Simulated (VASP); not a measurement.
# H18SO8 in VASP: a series of runs

H18SO8 is run at these levels: LDA; tasks: single point.

Everything below comes from runs of VASP 6.6.1. Logs are shortened: lines on timing, memory, paths and dates and some standing lists are left out, and cuts for length are marked.

## 1. The cell of the first run

The cell holds a disordered packing, 27 atoms: a = 6.214 Å, b = 6.214 Å, c = 6.214 Å, α = 90.00°, β = 90.00°, γ = 90.00°.

## 2. Single point, LDA

The input, INCAR:

```
PREC = Accurate
ENCUT = 520
EDIFF = 1E-7
ISMEAR = -1
SIGMA = 0.05
LREAL = Auto
LASPH = T
NELM = 80
ALGO = Normal
ISIF = 2
LWAVE = F
LCHARG = T
GGA = CA
LELF = T
LVHAR = T
NBANDS = 55
```

The input, KPOINTS:

```
regular mesh
0
Gamma
  1 1 1
```

The input, POSCAR:

```
H18SO8
1.0
    6.2144650000      0.0000000000      0.0000000000
    0.0000000000      6.2144650000      0.0000000000
    0.0000000000      0.0000000000      6.2144650000
O H S
8 18 1
Direct
    0.6722702598      0.3314846893      0.7194826908
    0.8192982019      0.2597327364      0.0767242232
    0.5134311642      0.7833337222      0.5727765785
    0.8086617271      0.5698962018      0.3592264177
    0.4074526126      0.5455497778      0.9459382264
    0.1949483986      0.2367701805      0.1757995258
    0.3446314365      0.1718410193      0.5302467710
    0.5029877874     -0.0615016739      0.1250308755
    0.7941150204      0.4018527741      0.6258463118
    0.7404981764      0.3114990591      0.8693749180
    0.7205286376      0.1445015782      0.1417016590
    0.9894013403      0.2350966656      0.1137668327
    0.6078882092      0.6802033642      0.4852549656
    0.4556948989      0.7125311672      0.7061911202
    0.8809286077      0.6806056515      0.2568523598
    0.7943563927      0.4389758410      0.2598131939
    0.5234400709      0.4778367888      0.8498398494
    0.4485502775      0.6666221469      1.0298231626
    0.2646084578      0.3589528624      0.0985925578
    0.2720588176      0.2146443821      0.3357167512
    0.4673934120      0.2608752322      0.5866957172
    0.3718099627      0.0171052536      0.5543679142
    0.4975327723     -0.1174356924      0.2769989050
    0.3605298284      0.0231717453      0.1221826819
    0.8416331897      0.8102065101      0.7895611288
    1.1199998713      0.6432733952      0.8885881568
    1.0090973237      0.8270221169      0.9274812876
```

Potentials or basis: VASP PAW LDA potentials, release 64 (O, H, S).

The run is started by

```bash
$ cat potpaw_LDA.64/O/POTCAR potpaw_LDA.64/H/POTCAR potpaw_LDA.64/S/POTCAR > POTCAR
$ mpirun -np 1 vasp_gam > vasp.out
```

OUTCAR:

```text
PREC = Accurate
   ENCUT = 520
   EDIFF = 1E-7
   ISMEAR = -1
   LREAL = Auto
   LASPH = T
   NELM = 80
   ISIF = 2
   GGA = CA

 ion  position               nearest neighbor table
   1  0.672  0.331  0.719-  10 1.03   9 1.05
   2  0.819  0.260  0.077-  11 1.03  12 1.09  10 1.42
   3  0.513  0.783  0.573-  14 1.00  13 1.03
   4  0.809  0.570  0.359-  16 1.03  15 1.04
   5  0.407  0.546  0.946-  18 0.95  17 1.03
   6  0.195  0.237  0.176-  19 1.00  20 1.11  12 1.33
   7  0.345  0.172  0.530-  22 0.99  21 1.01  20 1.32
   8  0.503  0.938  0.125-  23 1.01  24 1.03
   9  0.794  0.402  0.626-   1 1.05
  10  0.740  0.311  0.869-   1 1.03   2 1.42
  11  0.721  0.145  0.142-   2 1.03
  12  0.989  0.235  0.114-   2 1.09   6 1.33
  13  0.608  0.680  0.485-   3 1.03
  14  0.456  0.713  0.706-   3 1.00
  15  0.881  0.681  0.257-   4 1.04
  16  0.794  0.439  0.260-   4 1.03
  17  0.523  0.478  0.850-   5 1.03
  18  0.449  0.667  0.030-   5 0.95
  19  0.265  0.359  0.099-   6 1.00
  20  0.272  0.215  0.336-   6 1.11   7 1.32
  21  0.467  0.261  0.587-   7 1.01
  22  0.372  0.017  0.554-   7 0.99
  23  0.498  0.883  0.277-   8 1.01
  24  0.361  0.023  0.122-   8 1.03
  25  0.842  0.810  0.790-  27 1.35
  26  0.120  0.643  0.889-  27 1.36
  27  0.009  0.827  0.927-  25 1.35  26 1.36

  LATTYP: Found a simple cubic cell.
 ALAT       =     6.2144650000

  Lattice vectors:

 A1 = (   6.2144650000,   0.0000000000,   0.0000000000)
 A2 = (   0.0000000000,   6.2144650000,   0.0000000000)
 A3 = (   0.0000000000,   0.0000000000,   6.2144650000)

Analysis of symmetry for initial positions (statically):
=====================================================================
 Subroutine PRICEL returns:
 Original cell was already a primitive cell.

 Routine SETGRP: Setting up the symmetry group for a
 simple cubic supercell.

 Subroutine GETGRP returns: Found  1 space group operations
 (whereof  1 operations were pure point group operations)
 out of a pool of 48 trial point group operations.

The static configuration has the point symmetry C_1 .

Analysis of symmetry for dynamics (positions and initial velocities):
=====================================================================
 Subroutine PRICEL returns:
 Original cell was already a primitive cell.

 Routine SETGRP: Setting up the symmetry group for a
 simple cubic supercell.

 Subroutine GETGRP returns: Found  1 space group operations
 (whereof  1 operations were pure point group operations)
 out of a pool of 48 trial point group operations.

The dynamic configuration has the point symmetry C_1 .

 Subroutine INISYM returns: Found  1 space group operations
 (whereof  1 operations are pure point group operations),
 and found     1 'primitive' translations

----------------------------------------------------------------------------------------

                                     Primitive cell

  volume of cell :     240.0000

  direct lattice vectors                    reciprocal lattice vectors
     6.214465000  0.000000000  0.000000000     0.160914898  0.000000000  0.000000000
     0.000000000  6.214465000  0.000000000     0.000000000  0.160914898  0.000000000
     0.000000000  0.000000000  6.214465000     0.000000000  0.000000000  0.160914898

  length of vectors
     6.214465000  6.214465000  6.214465000     0.160914898  0.160914898  0.160914898

  position of ions in fractional coordinates (direct lattice)
     0.672270260  0.331484689  0.719482691
     0.819298202  0.259732736  0.076724223
     0.513431164  0.783333722  0.572776578
     0.808661727  0.569896202  0.359226418
     0.407452613  0.545549778  0.945938226
     0.194948399  0.236770181  0.175799526
[... 19 lines left out ...]
     0.119999871  0.643273395  0.888588157
     0.009097324  0.827022117  0.927481288

  ion indices of the primitive-cell ions
   primitive index   ion index
                 1           1
                 2           2
                 3           3
                 4           4
                 5           5
                 6           6
[... 47 lines left out ...]
   TEBEG  =    0.0;   TEEND  =   0.0 temperature during run
   PSTRESS=    0.0 pullay stress
   NELECT =      72.0000    total number of electrons
   NUPDOWN=      -1.0000    fix difference up-down
   EMIN   =  10.00;   EMAX   =-10.00  energy-range for DOS
   EFERMI =   0.00;   METHOD = LEGACY
   ISMEAR =    -1;   SIGMA  =   0.05  broadening in eV -4-tet -1-fermi 0-gaus
   EFERMI_NEDOS =   21; number of points for ismear=-14 and -15
   IALGO  =     38    algorithm
   IMIX   =      4    mixing-type and parameters
     AMIX     =   0.40;   BMIX     =  1.00
     AMIX_MAG =   1.60;   BMIX_MAG =  1.00
  volume/ion in A,a.u.               =       8.89        59.99
  Fermi-wavevector in a.u.,A,eV,Ry     =   1.095928  2.071003 16.341381  1.201058
  Thomas-Fermi vector in A             =   2.232260
   LORBIT       =      0    0 simple, 1 ext, 2 COOP (PROOUT), +10 PAW based schemes
   GGA     = CA    functional components
   LHFCALC =     F    Hartree Fock is set to
   AEXX    =    0.0000 exact exchange contribution
   IVDW    =     0    specifies the selected vdW correction
   LEPSILON=     F    determine dielectric tensor
   LRPA    =     F    only Hartree local field effects (RPA)
 non-spin polarized calculation
  energy-cutoff  :      520.00
  volume of cell :      240.00
 maximum number of plane-waves:      3226
 NGX is ok and might be reduce to    48
   NGX = 23   NGY = 23   NGZ = 23

 number of electron      72.0000008 magnetization

 Free energy of the ion-electron system (eV)
  ---------------------------------------------------
  ext. energy  EPLUGINS =         0.00000000
  ---------------------------------------------------
  free energy    TOTEN  =      -136.81555107 eV

  energy without entropy =     -136.81555107  energy(sigma->0) =     -136.81555107

 E-fermi :  -0.9448     XC(G=0):  -8.0870

 val. band max:       -2.1616235777   @ k =   0.0000   0.0000   0.0000
 cond. band min:       1.8945407016   @ k =   0.0000   0.0000   0.0000
 fundamental gap:      4.0561642793
 Fermi energy:        -0.9448092935

 k-point     1 :       0.0000    0.0000    0.0000
  band No.  band energies     occupation
      1     -21.8745      2.00000
      2     -21.1187      2.00000
      3     -21.0329      2.00000
      4     -20.9099      2.00000
      5     -20.7511      2.00000
      6     -20.5082      2.00000
[... 40 lines left out ...]
     47       7.1601      0.00000
     48       7.5203      0.00000
 [bands above 48 left out]

------------------------ aborting loop because EDIFF is reached ----------------------------------------

  FORCE on cell =-STRESS in cart. coord.  units (eV):
  Direction    XX          YY          ZZ          XY          YZ          ZX
  --------------------------------------------------------------------------------------
  -------------------------------------------------------------------------------------
  Total       -2.1658716      0.0160584     -2.0779184     -2.0450195      3.2315348      4.1275197
  in kB      -14.4587936      0.1072019    -13.8716404    -13.6520161     21.5728829     27.5542442
  external PRESSURE =      -9.4077440 kB  Pullay stress =       0.0000000 kB

 VOLUME and BASIS-vectors are now :
 -----------------------------------------------------------------------------
  energy-cutoff  :      520.00
  volume of cell :      240.00
      direct lattice vectors                 reciprocal lattice vectors
     6.214465000  0.000000000  0.000000000     0.160914898  0.000000000  0.000000000
     0.000000000  6.214465000  0.000000000     0.000000000  0.160914898  0.000000000
     0.000000000  0.000000000  6.214465000     0.000000000  0.000000000  0.160914898

 POSITION                                       TOTAL-FORCE (eV/Angst)
 -----------------------------------------------------------------------------------
      4.17780      2.06000      4.47120         1.526031      1.735125     -1.915230
      5.09150      1.61410      0.47680        -0.859623     -0.547487      1.099593
      3.19070      4.86800      3.55950        -0.074673     -0.237826      0.035833
      5.02540      3.54160      2.23240         0.256301      0.919022     -0.689680
      2.53210      3.39030      5.87850        -1.122960     -1.909468     -1.281375
      1.21150      1.47140      1.09250         0.556334     -0.218859      0.009592
[... 19 lines left out ...]
      0.74574      3.99760      5.52210        -0.140086     -0.168718     -0.372044
      0.05653      5.13950      5.76380        -0.015434      0.442266      0.491698
 -----------------------------------------------------------------------------------
    total drift:                               -0.014058      0.000095      0.004957

  FREE ENERGIE OF THE ION-ELECTRON SYSTEM (eV)
  ---------------------------------------------------
  free  energy   TOTEN  =      -136.8155510702 eV

  energy  without entropy=     -136.8155510701  energy(sigma->0) =     -136.81555107
```

Run time: 19 s. Hardware: 1 thread of AMD EPYC 7R13 (Zen 3), shared host; peak memory 0.21 GiB.

What came out:

```
Free energy   : -136.8156 eV
Pressure      : -0.9 GPa
Largest force : 3.001 eV/Å
```

Forces on the atoms (eV/Å):
```
O    1.526  1.735 -1.915
O   -0.860 -0.547  1.100
O   -0.075 -0.238  0.036
O    0.256  0.919 -0.690
O   -1.123 -1.909 -1.281
O    0.556 -0.219  0.010
O   -0.661  0.617 -0.447
O   -0.746 -0.210  1.208
H   -1.747 -0.632  0.858
H    0.448 -0.817  0.632
H    0.648  0.362 -0.951
H   -0.233 -0.119  0.305
H    0.102  0.110  0.418
H    0.116  0.053 -0.639
H   -0.628 -1.033  0.844
H    0.116  0.162 -0.248
H    0.070  0.034  0.331
H    1.076  1.908  0.960
H    0.346  0.099 -0.190
H   -0.608  0.229  0.034
H    0.269 -0.617  0.328
H    0.616 -0.320  0.196
H    0.247  0.267 -0.504
H    0.565  0.200 -0.332
H   -0.123 -0.307 -0.184
H   -0.140 -0.169 -0.372
S   -0.015  0.442  0.492
```

Caveat: the k points lie up to 1.01 Å⁻¹ apart; the atoms stand as in a frame of molecular dynamics.

## 3. Single point, LDA

The input, INCAR:

```
SYSTEM = H18SO8
  PREC = Accurate
  ENCUT = 520
  EDIFF = 1E-7
  ISMEAR = -1
  SIGMA = 0.05
  LREAL = Auto
  LASPH = .True.
  NELM = 100
  ALGO = Normal
  ISIF = 2
  LWAVE = .False.
  LCHARG = .False.
  GGA = CA
  NBANDS = 55
```

The input, KPOINTS:

```
Automatic mesh
0
Gamma
  1 1 1
  0 0 0
```

The input, POSCAR:

```
H18SO8
1.0
    6.2144650000      0.0000000000      0.0000000000
    0.0000000000      6.2144650000      0.0000000000
    0.0000000000      0.0000000000      6.2144650000
O H S
8 18 1
Direct
    0.6862376729      0.3592746922      0.7142368651
    0.7982666247      0.2260532483      0.0964845727
    0.4783517165      0.7750626965      0.5355730542
    0.8153879698      0.5632343251      0.3651319945
    0.4033331912      0.5715214423      0.9306352196
    0.2257636015      0.2540524406      0.1845854792
    0.3486704004      0.1639883723      0.5486876183
    0.4807815315     -0.0635774761      0.1404626142
    0.7805177115      0.4240429385      0.6023205537
    0.7786832817      0.2926559245      0.8241578318
    0.7091036799      0.0961788344      0.1312743736
    0.9539839713      0.2086905309      0.1076681581
    0.6108329518      0.6808148409      0.4879261529
    0.4084341935      0.7005590988      0.6623739936
    0.9139483447      0.6587212254      0.2737806070
    0.7701547921      0.4481801732      0.2507536852
    0.5393867372      0.5118863812      0.8700346691
    0.4204706278      0.7178091759      1.0089846833
    0.2965983395      0.3826878098      0.1187551945
    0.2680359452      0.2419999147      0.3471738919
    0.4438193795      0.2461997935      0.6480042932
    0.3962690272      0.0076273662      0.5675951188
    0.4886824530     -0.1151828838      0.2876514712
    0.3896554249      0.0774161573      0.1305663480
    0.8031584376      0.7984597226      0.7586493769
    1.0851617959      0.6448020867      0.8080341590
    0.9885967658      0.8151305060      0.8935926101
```

Potentials or basis: VASP PAW LDA potentials, release 64 (O, H, S).

The run is started by

```bash
$ cat potpaw_LDA.64/O/POTCAR potpaw_LDA.64/H/POTCAR potpaw_LDA.64/S/POTCAR > POTCAR
$ mpirun -np 1 vasp_gam > vasp.out
```

Run time: 19 s. Hardware: 1 thread of AMD EPYC 7R13 (Zen 3), shared host; peak memory 0.21 GiB.

The run converged. Its results:

| Property | Result |
| --- | --- |
| Free energy | -136.9531 eV |
| Pressure | -1.3 GPa |
| Largest force | 1.793 eV/Å |

Forces on the atoms (eV/Å):
```
O    0.096  0.479 -0.325
O   -0.881  0.708 -0.331
O    1.045 -1.415  0.348
O    0.111  0.223 -1.465
O   -0.748  0.621  0.391
O    0.004  0.273 -0.319
O   -0.035 -0.472  0.841
O    0.615  0.429 -1.602
H   -0.087  0.028 -0.313
H   -0.019 -0.333  0.876
H   -0.009 -0.239 -0.163
H    1.188 -0.297  0.588
H   -0.810  0.739  0.053
H    0.328  0.060 -0.266
H   -0.855 -0.686  0.784
H    0.474  0.170  0.725
H    0.390 -0.081  0.002
H    0.507 -0.449 -0.243
H   -0.170  0.144 -0.273
H   -0.004 -0.155 -0.099
H    0.156 -0.004 -0.477
H   -0.183  0.833 -0.423
H   -0.469 -0.120  0.977
H   -0.492 -0.535  0.534
H    1.047  0.137  0.870
H    0.261 -0.565 -0.219
S   -1.459  0.505 -0.470
```

Stress tensor (GPa, compression positive):
```
-1.76 -1.08  0.56
-1.08 -1.06 -0.36
 0.56 -0.36 -1.04
```

Levels at points of the mesh, in eV from the Fermi level:
```csv
k point,band 34,band 35,band 36,band 37,band 38,band 39
"(0.00, 0.00, 0.00)",-2.09,-1.86,-1.21,2.75,4.30,5.49
```

Caveat: the k points lie up to 1.01 Å⁻¹ apart; the atoms stand as in a frame of molecular dynamics.

## 4. Single point, LDA

The input, INCAR:

```
SYSTEM = H18SO8
ALGO     = Normal         ! electronic algorithm
EDIFF    = 1E-7           ! SCF threshold, eV
ENCUT    = 520            ! plane-wave cutoff, eV
GGA      = CA             ! functional
ISIF     = 2              ! what is computed and relaxed
ISMEAR   = -1             ! smearing method
LASPH    = .True.         ! aspherical terms in the spheres
LCHARG   = .True.         ! write CHGCAR
LELF     = .True.         ! ELF
LREAL    = Auto         
LVHAR    = .True.       
LWAVE    = .False.        ! write WAVECAR
NBANDS   = 55             ! bands
NELM     = 100            ! most SCF steps
PREC     = Accurate       ! precision mode
SIGMA    = 0.05           ! smearing width, eV
```

The input, KPOINTS:

```
k-points
0
Gamma
  1 1 1
  0 0 0
```

The input, POSCAR:

```
H18SO8
1.0
    6.2144650000      0.0000000000      0.0000000000
    0.0000000000      6.2144650000      0.0000000000
    0.0000000000      0.0000000000      6.2144650000
O H S
8 18 1
Direct
    0.6960534817      0.4020297805      0.7052095394
    0.8178660593      0.2274210250      0.0741174019
    0.4613108288      0.7700099687      0.5390809989
    0.8275692276      0.5363937201      0.3503921898
    0.3837498481      0.5642319974      0.9260813280
    0.2386046104      0.2468756361      0.1658871681
    0.3485416685      0.1933231581      0.5450348501
    0.4829056081     -0.0705772741      0.1088589283
    0.8011952759      0.4584304522      0.6010171431
    0.7701065176      0.3465785068      0.8336518107
    0.7343190444      0.0943444045      0.0962914748
    0.9724570015      0.2082238777      0.1121737752
    0.5796154617      0.6811849451      0.4777885144
    0.4133903723      0.7185654759      0.6836630345
    0.8925627548      0.6506754805      0.2598775599
    0.7919104863      0.4152087106      0.2361587039
    0.5293939221      0.5161345345      0.8580947837
    0.4078709913      0.7007521967      1.0078582790
    0.2850607414      0.3749317117      0.0635131101
    0.3063015079      0.2668934494      0.3178391060
    0.4787057293      0.2713990665      0.5967689898
    0.3764764948      0.0342909647      0.5503450418
    0.4823745890     -0.1234217266      0.2536179703
    0.3674169860      0.0512353034      0.1210884606
    0.7722627772      0.7825130562      0.7902852458
    1.0492294992      0.6272462714      0.8544098325
    0.9712662313      0.8233049828      0.8781769629
```

The run is started by

```bash
$ cat potpaw_LDA.64/O/POTCAR potpaw_LDA.64/H/POTCAR potpaw_LDA.64/S/POTCAR > POTCAR
$ mpirun -np 1 vasp_gam > vasp.out
```

Run time: 19 s. Hardware: 1 thread of AMD EPYC 7R13 (Zen 3), shared host; peak memory 0.21 GiB.

Results (log left out):

```yaml
Free_energy: -136.9692 eV
Pressure: 0.0 GPa
Largest_force: 1.606 eV/Å
```

Forces on the atoms (eV/Å):
```
O   -0.746  0.024  0.441
O   -0.193  0.782 -0.209
O    0.139  0.452 -0.227
O   -0.654  0.007 -1.024
O    0.635 -0.723 -0.745
O    0.016  1.143 -1.038
O    0.131 -0.046 -0.087
O    0.132  0.294 -0.956
H    0.284  0.293 -0.946
H    0.392 -0.842  0.747
H   -0.542 -0.428 -0.007
H    0.826 -0.135  0.208
H    0.052 -0.211  0.366
H    0.036 -0.489 -0.381
H    0.014 -0.117  0.197
H    0.357  0.500  0.853
H   -0.943  0.101  0.235
H    0.337  0.619  0.303
H   -0.070 -0.862  0.799
H   -0.761 -0.423  0.050
H    0.138 -0.363  0.262
H    0.231  0.505 -0.033
H    0.083 -0.531  1.513
H   -0.015  0.418 -0.355
H    0.426  0.043  0.132
H    0.249 -0.859 -0.279
S   -0.552  0.849  0.182
```

Stress tensor (GPa, compression positive):
```
-1.28 -1.12  0.83
-1.12  0.65 -0.14
 0.83 -0.14  0.66
```

Levels at points of the mesh, in eV from the Fermi level:
```
           k point  band 34  band 35  band 36  band 37  band 38  band 39
(0.00, 0.00, 0.00)    -1.98    -1.88    -1.22     3.01     4.57     5.53
```

Caveat: the k points lie up to 1.01 Å⁻¹ apart; the atoms stand as in a frame of molecular dynamics.

## 5. Overview

```csv
cell,pressure (GPa),largest force (eV/Å)
"as given, atomic positions A",-0.9,3.00
"as given, atomic positions B",-1.3,1.79
"as given, atomic positions C",0.0,1.61
```

Alike in all rows: task single point; level LDA; potentials or basis VASP PAW LDA potentials, release 64 (O, H, S); no spin polarisation; k mesh 1 × 1 × 1; cutoff (eV) 520; smearing fermi-dirac 0.05 eV.

Caveats: all runs use coarse meshes; the atoms stand as in a frame of molecular dynamics.

Total energies depend on the potentials used, so only differences within one code and one set of settings carry meaning.
